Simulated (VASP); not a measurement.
# S (Fm-3m) in VASP: further runs

Aim: see how the results for S move with the level of theory and the settings. Levels: LDA, PBEsol, r2SCAN. Tasks: electric field gradients.

All numbers are computed with VASP 6.6.1; they aren't measurements. Logs are shortened: lines on timing, memory, paths and dates and some standing lists are left out, and cuts for length are marked.

## Step 1: The cell of the first run

Symmetry: Fm-3m, No. 225, cubic system. The conventional cell has a = 3.988 Å, b = 3.988 Å, c = 3.988 Å, α = 90.00°, β = 90.00°, γ = 90.00°. Within 3.7 Å of S (site symmetry m-3m) lie 12 S at 2.82 Å.

This isn't the form of S at room conditions, which is orthorhombic, of S8 rings.

## Step 2: Electric field gradients, LDA

Contents of INCAR:

```
SYSTEM = S
PREC     = Accurate       ! precision mode
ENCUT    = 400            ! plane-wave cutoff, eV
EDIFF    = 1E-8           ! SCF threshold, eV
ISMEAR   = -1             ! smearing method
SIGMA    = 0.03           ! smearing width, eV
LREAL    = .FALSE.        ! projectors in reciprocal space
LASPH    = .TRUE.         ! aspherical terms in the spheres
NELM     = 120            ! most SCF steps
ALGO     = Normal         ! electronic algorithm
ISIF     = 2              ! what is computed and relaxed
LWAVE    = .FALSE.        ! write WAVECAR
LCHARG   = .FALSE.        ! write CHGCAR
LEFG     = .TRUE.       
NBANDS   = 9              ! bands
GGA_COMPAT= .FALSE.
```

Contents of KPOINTS:

```
regular mesh
0
G
  16 16 16
  0 0 0
```

Contents of POSCAR:

```
S
1.0
    0.0000000000      1.9939585068      1.9939585068
    1.9939585068      0.0000000000      1.9939585068
    1.9939585068      1.9939585068      0.0000000000
S
1
Direct
    0.0000000000      0.0000000000      0.0000000000
```

Potentials or basis: VASP PAW LDA potentials, release 64 (S).

Started as:

```console
cat potpaw_LDA.64/S/POTCAR > POTCAR
mpirun -np 1 vasp_std > vasp.out
```

OUTCAR:

```text
SYSTEM = S
   PREC = Accurate
   ENCUT = 400
   EDIFF = 1E-8
   ISMEAR = -1
   LREAL = .FALSE.
   LASPH = .TRUE.
   NELM = 120
   ISIF = 2

 ion  position               nearest neighbor table
   1  0.000  0.000  0.000-

  LATTYP: Found a face centered cubic cell.
 ALAT       =     3.9879170136

  Lattice vectors:

 A1 = (   0.0000000000,   1.9939585068,   1.9939585068)
 A2 = (   1.9939585068,   0.0000000000,   1.9939585068)
 A3 = (   1.9939585068,   1.9939585068,   0.0000000000)

Analysis of symmetry for initial positions (statically):
=====================================================================
 Subroutine PRICEL returns:
 Original cell was already a primitive cell.

 Routine SETGRP: Setting up the symmetry group for a
 face centered cubic supercell.

 Subroutine GETGRP returns: Found 48 space group operations
 (whereof 48 operations were pure point group operations)
 out of a pool of 48 trial point group operations.

The static configuration has the point symmetry O_h .

Analysis of symmetry for dynamics (positions and initial velocities):
=====================================================================
 Subroutine PRICEL returns:
 Original cell was already a primitive cell.

 Routine SETGRP: Setting up the symmetry group for a
 face centered cubic supercell.

 Subroutine GETGRP returns: Found 48 space group operations
 (whereof 48 operations were pure point group operations)
 out of a pool of 48 trial point group operations.

The dynamic configuration has the point symmetry O_h .

 Subroutine INISYM returns: Found 48 space group operations
 (whereof 48 operations are pure point group operations),
 and found     1 'primitive' translations

----------------------------------------------------------------------------------------

                                     Primitive cell

  volume of cell :      15.8554

  direct lattice vectors                    reciprocal lattice vectors
     0.000000000  1.993958507  1.993958507    -0.250757475  0.250757475  0.250757475
     1.993958507  0.000000000  1.993958507     0.250757475 -0.250757475  0.250757475
     1.993958507  1.993958507  0.000000000     0.250757475  0.250757475 -0.250757475

  length of vectors
     2.819883163  2.819883163  2.819883163     0.434324687  0.434324687  0.434324687

  position of ions in fractional coordinates (direct lattice)
     0.000000000  0.000000000  0.000000000

  ion indices of the primitive-cell ions
   primitive index   ion index
                 1           1

----------------------------------------------------------------------------------------

 KPOINTS: regular mesh

Automatic generation of k-mesh.
 Grid dimensions read from file:
 generate k-points for:   16   16   16

 Generating k-lattice:

  Cartesian coordinates                     Fractional coordinates (reciprocal lattice)
    -0.015672342  0.015672342  0.015672342     0.062500000  0.000000000  0.000000000
     0.015672342 -0.015672342  0.015672342     0.000000000  0.062500000  0.000000000
     0.015672342  0.015672342 -0.015672342     0.000000000  0.000000000  0.062500000

  Length of vectors
     0.027145293  0.027145293  0.027145293

  Shift w.r.t. Gamma in fractional coordinates (k-lattice)
     0.000000000  0.000000000  0.000000000

 Subroutine IBZKPT returns following result:
 ===========================================

 Found    145 irreducible k-points:

 Following reciprocal coordinates:
            Coordinates               Weight
  0.000000  0.000000  0.000000      1.000000
  0.062500  0.000000  0.000000      8.000000
  0.125000  0.000000  0.000000      8.000000
  0.187500  0.000000  0.000000      8.000000
  0.250000  0.000000  0.000000      8.000000
  0.312500  0.000000  0.000000      8.000000
[... 16 lines left out ...]
 -0.125000  0.062500  0.000000     24.000000
 -0.062500  0.062500  0.000000     12.000000
 [... further k-points ...]
   k-points           NKPTS =    145   k-points in BZ     NKDIM =    145   number of bands    NBANDS=      9
   number of dos      NEDOS =    301   number of ions     NIONS =      1
   total plane-waves  NPLWV =   5832
   dimension x,y,z NGX =    18 NGY =   18 NGZ =   18
   dimension x,y,z NGXF=    36 NGYF=   36 NGZF=   36
   ions per type =               1
   NGX,Y,Z   is equivalent  to a cutoff of  10.61, 10.61, 10.61 a.u.
   NGXF,Y,Z  is equivalent  to a cutoff of  21.22, 21.22, 21.22 a.u.
 SYSTEM =  S
   PREC   = accura    normal or accurate (medium, high low for compatibility)
   ISTART =      0    job   : 0-new  1-cont  2-samecut
   ICHARG =      2    charge: 1-file 2-atom 10-const
   ISPIN  =      1    spin polarized calculation?
   LNONCOLLINEAR =      F non collinear calculations
   LSORBIT =      F    spin-orbit coupling
   LASPH  =      T    aspherical Exc in radial PAW
   ENCUT  =  400.0 eV  29.40 Ry    5.42 a.u.   4.60  4.60  4.60*2*pi/ulx,y,z
   NELM   =    120;   NELMIN=  2; NELMDL= -5     # of ELM steps
   EDIFF  = 0.1E-07   stopping-criterion for ELM
   LREAL  =      F    real-space projection
   EDIFFG = 0.1E-06   stopping-criterion for IOM
   NSW    =      0    number of steps for IOM
   IBRION =     -1    ionic relax: 0-MD 1-quasi-New 2-CG
   NFREE  =      0    steps in history (QN), initial steepest desc. (CG)
   ISIF   =      2    stress and relaxation
   ISYM   =      2    0-nonsym 1-usesym 2-fastsym
   POTIM  = 0.5000    time-step for ionic-motion
   TEBEG  =    0.0;   TEEND  =   0.0 temperature during run
   PSTRESS=    0.0 pullay stress
   NELECT =       6.0000    total number of electrons
   NUPDOWN=      -1.0000    fix difference up-down
   EMIN   =  10.00;   EMAX   =-10.00  energy-range for DOS
   EFERMI =   0.00;   METHOD = LEGACY
   ISMEAR =    -1;   SIGMA  =   0.03  broadening in eV -4-tet -1-fermi 0-gaus
   EFERMI_NEDOS =   21; number of points for ismear=-14 and -15
   IALGO  =     38    algorithm
   IMIX   =      4    mixing-type and parameters
     AMIX     =   0.40;   BMIX     =  1.00
     AMIX_MAG =   1.60;   BMIX_MAG =  1.00
  volume/ion in A,a.u.               =      15.86       107.00
  Fermi-wavevector in a.u.,A,eV,Ry     =   1.184129  2.237680 19.077575  1.402162
  Thomas-Fermi vector in A             =   2.320350
   LORBIT       =      0    0 simple, 1 ext, 2 COOP (PROOUT), +10 PAW based schemes
   GGA     = CA    functional components
   LHFCALC =     F    Hartree Fock is set to
   AEXX    =    0.0000 exact exchange contribution
   IVDW    =     0    specifies the selected vdW correction
   LEPSILON=     F    determine dielectric tensor
   LRPA    =     F    only Hartree local field effects (RPA)
 non-spin polarized calculation
  energy-cutoff  :      400.00
  volume of cell :       15.86
 maximum number of plane-waves:       303
   NGX =  9   NGY =  9   NGZ =  9

 number of electron       5.9999997 magnetization

 Free energy of the ion-electron system (eV)
  ---------------------------------------------------
  ext. energy  EPLUGINS =         0.00000000
  ---------------------------------------------------
  free energy    TOTEN  =        -3.67280229 eV

  energy without entropy =       -3.67113112  energy(sigma->0) =       -3.67196671

 E-fermi :   7.3370     XC(G=0): -11.3478

 val. band max:        7.3258576494   @ k =  -0.4375   0.3125   0.0000
 cond. band min:       7.3452859522   @ k =  -0.3750   0.3125   0.0625
 fundamental gap:      0.0194283027
 Fermi energy:         7.3370098201

 k-point     1 :       0.0000    0.0000    0.0000
  band No.  band energies     occupation
      1      -9.3267      2.00000
      2      10.5034      0.00000
      3      10.5034      0.00000
      4      10.5034      0.00000
      5      19.4370      0.00000
      6      19.4370      0.00000
      7      19.4370      0.00000
      8      21.5093      0.00000
      9      24.8114      0.00000

 k-point     2 :       0.0625    0.0000    0.0000
  band No.  band energies     occupation
      1      -9.2341      2.00000
      2       9.9801      0.00000
      3      10.4340      0.00000
      4      10.4340      0.00000
      5      19.2465      0.00000
      6      19.5987      0.00000
      7      19.5987      0.00000
      8      21.8194      0.00000
      9      24.5118      0.00000
[... 253 lines left out ...]
 k-point    24 :      -0.0625    0.0625    0.0000
  band No.  band energies     occupation
      1      -9.0805      2.00000
      2       9.3913      0.00000
      3       9.9690      0.00000
      4      10.4793      0.00000
      5      18.9742      0.00000
      6      19.6967      0.00000
      7      19.9813      0.00000
      8      22.2577      0.00000
      9      23.6867      0.00000

 [... further k-points ...]

------------------------ aborting loop because EDIFF is reached ----------------------------------------

  FORCE on cell =-STRESS in cart. coord.  units (eV):
  Direction    XX          YY          ZZ          XY          YZ          ZX
  --------------------------------------------------------------------------------------
  -------------------------------------------------------------------------------------
  Total       -0.6407999     -0.6407999     -0.6407999      0.0000000     -0.0000000      0.0000000
  in kB      -64.7522261    -64.7522261    -64.7522261      0.0000000     -0.0000000      0.0000000
  external PRESSURE =     -64.7522261 kB  Pullay stress =       0.0000000 kB

 VOLUME and BASIS-vectors are now :
 -----------------------------------------------------------------------------
  energy-cutoff  :      400.00
  volume of cell :       15.86
      direct lattice vectors                 reciprocal lattice vectors
     0.000000000  1.993958507  1.993958507    -0.250757475  0.250757475  0.250757475
     1.993958507  0.000000000  1.993958507     0.250757475 -0.250757475  0.250757475
     1.993958507  1.993958507  0.000000000     0.250757475  0.250757475 -0.250757475

 POSITION                                       TOTAL-FORCE (eV/Angst)
 -----------------------------------------------------------------------------------
      0.00000      0.00000      0.00000         0.000000     -0.000000     -0.000000
 -----------------------------------------------------------------------------------
    total drift:                                0.000000     -0.000000     -0.000000

  FREE ENERGIE OF THE ION-ELECTRON SYSTEM (eV)
  ---------------------------------------------------
  free  energy   TOTEN  =        -3.6728022946 eV

  energy  without entropy=       -3.6711311248  energy(sigma->0) =       -3.67196671

 Electric field gradients (V/A^2)
---------------------------------------------------------------------
 ion       V_xx      V_yy      V_zz      V_xy      V_xz      V_yz
---------------------------------------------------------------------
   1      -0.000    -0.000     0.000    -0.000    -0.000    -0.000
---------------------------------------------------------------------

 Electric field gradients after diagonalization (V/A^2)
 (convention: |V_zz| > |V_xx| > |V_yy|)
----------------------------------------------------------------------
 ion       V_xx      V_yy      V_zz     asymmetry (V_yy - V_xx)/ V_zz
----------------------------------------------------------------------
   1       0.000     0.000    -0.001       0.000
----------------------------------------------------------------------

           NMR quadrupolar parameters

 Cq : quadrupolar parameter    Cq=e*Q*V_zz/h
 eta: asymmetry parameters     (V_yy - V_xx)/ V_zz
 Q  : nuclear electric quadrupole moment in mb (millibarn)
----------------------------------------------------------------------
 ion       Cq(MHz)       eta       Q (mb)
----------------------------------------------------------------------
   1      -0.000       0.000       1.000
----------------------------------------------------------------------
```

Run time: 17 s. Hardware: 1 thread of Intel Xeon 8259CL, shared host; peak memory 0.12 GiB.

Results:

* Free energy: -3.6728 eV
* Pressure: -6.5 GPa
* Band gap on the k mesh: zero (bands 3 and 4 overlap by 5.73 eV)
* Largest electric field gradient by atom: under 0.05 V/Å² on every atom

Levels at points of the mesh, in eV from the Fermi level:
| k point | band 1 | band 2 | band 3 | band 4 | band 5 | band 6 | band 7 | band 8 |
| --- | --- | --- | --- | --- | --- | --- | --- | --- |
| (0.00, 0.00, 0.00) | -16.66 | 3.17 | 3.17 | 3.17 | 12.10 | 12.10 | 12.10 | 14.17 |
| (0.50, 0.00, 0.00) | -12.54 | -7.44 | 1.88 | 1.88 | 9.38 | 11.31 | 11.31 | 16.96 |
| (0.50, 0.50, 0.00) | -10.89 | -6.43 | -0.85 | -0.85 | 5.28 | 5.84 | 21.92 | 23.26 |

Caveat: the cell stands under tension.

(Part 1 of 2 ends here.)

The gap in the log of VASP goes by the Fermi energy; the results here count the filled bands.